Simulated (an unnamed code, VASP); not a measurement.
## K: VASP beside the unnamed code

```
CELL_PARAMETERS angstrom
4.21087 0.00000 0.00000
0.00000 4.21087 0.00000
0.00000 0.00000 3.79400
ATOMIC_POSITIONS crystal
K 0.00000 0.00000 0.00000
```

Alike in both runs: task single point; functional r2SCAN; k mesh 12 × 12 × 12; occupations gaussian, width 0.15 eV; no spin polarisation.

|  | VASP | unnamed code |
| --- | --- | --- |
| version | VASP 6.6.1 | unnamed code |
| potentials or method | VASP PAW PBE potentials, release 64 (K_sv) | scalar-relativistic, plane waves, PAW |
| plane-wave cutoff (eV) | 520 | 500 |
| valence electrons in the cell | 9 | 9 |

The unnamed code gave:

* gap on the k mesh at the Fermi level (eV): none
* pressure (GPa): 0.7
* traceless stress, the component that is largest in VASP (GPa): 1.01

Problem. Which values does VASP return?

Solution. gap on the k mesh at the Fermi level (eV): none; pressure (GPa): 0.7; traceless stress, the component that is largest in VASP (GPa): 1.02.

VASP's potentials were made for PBE, not for r2SCAN. A gap of «none» marks a metal or a gap that the smearing closes.

Run times:

|  | VASP | unnamed code |
| --- | --- | --- |
| wall time | not given | 3.6 s |
| run on | 1 core | 1 thread |
| processor | AMD EPYC 9R45 (Zen 5) | AMD EPYC 9R45 (Zen 5) |
| launch command | `mpirun -np 1 vasp_std > vasp.out` | `dft run input.yaml --threads 1 --pin off --max-ram 2048MiB --backend cpu --events-out ev --progress --plain --runs-dir out` |

Each run was timed once on a host shared with other jobs, which can slow it. A time includes anything else that the run computed. The unnamed code was a development build. These times show the scale of the cost.
